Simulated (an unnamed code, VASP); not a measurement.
# One calculation of HfO2, two programs

```
Hf O
1.0
     5.11800    0.00000    0.00000
     0.00000    5.18570    0.00000
    -0.85866    0.00000    5.21387
Hf O
4 8
Direct
  0.27550 0.46030 0.70800
  0.72450 0.96030 0.79200
  0.72450 0.53970 0.29200
  0.27550 0.03970 0.20800
  0.07420 0.16840 0.84670
  0.92580 0.66840 0.65330
  0.92580 0.83160 0.15330
  0.07420 0.33160 0.34670
  0.44870 0.74190 0.98010
  0.55130 0.24190 0.51990
  0.55130 0.25810 0.01990
  0.44870 0.75810 0.48010
```

Alike in both runs: functional RPBE; k mesh 5 × 5 × 5; occupations fermi-dirac, width 0.05 eV; no spin polarisation.

|  | VASP | unnamed code |
| --- | --- | --- |
| version | VASP 6.6.1 | unnamed code |
| potentials or method | VASP PAW PBE potentials, release 64 (Hf_pv, O) | unnamed-code PAW |
| plane-wave cutoff (eV) | 520 | 420 |
| valence electrons in the cell | 88 | 152 |
| task | single point | band structure |

```csv
,VASP,unnamed code,unnamed code less VASP
gap on the k mesh at the Fermi level (eV),4.25,4.29,+0.045
least direct gap on the mesh (eV),4.31,4.36,+0.042
pressure (GPa),7.4,10.7,+3.33
"traceless stress, the component that is largest in VASP (GPa)",-0.61,-0.57,+0.038
rms of the force components (eV/Å),0.179,0.199,+0.0198
```

VASP's potentials were made for PBE, not for RPBE. Atom by atom the forces differ by 0.034 eV/Å (rms over components). VASP's potentials hold 88 valence electrons a cell and the unnamed code's 152, so a difference there can come from the potentials and not from the codes.

Spin-orbit coupling is off throughout. Noted on the unnamed code's run: the k mesh misses the band edges, so the gap on the mesh is wider than the one along the path.

Cost of the runs:

|  | VASP | unnamed code |
| --- | --- | --- |
| wall time | not given | 40 s |
| run on | 1 core | 2 threads |
| processor | Intel Xeon Platinum 8259CL (Skylake/Cascade Lake) | Intel Xeon Platinum 8259CL (Skylake/Cascade Lake) |
| launch command | `mpirun -np 1 vasp_std > vasp.out` | `dft run input.yaml --threads 2 --pin off --max-ram 5120MiB --backend cpu --events-out ev --progress --plain --runs-dir out` |

Each time is that of a single run on a shared host, so it is rough. A run may also have computed things that aren't shown. The unnamed code was a development build.
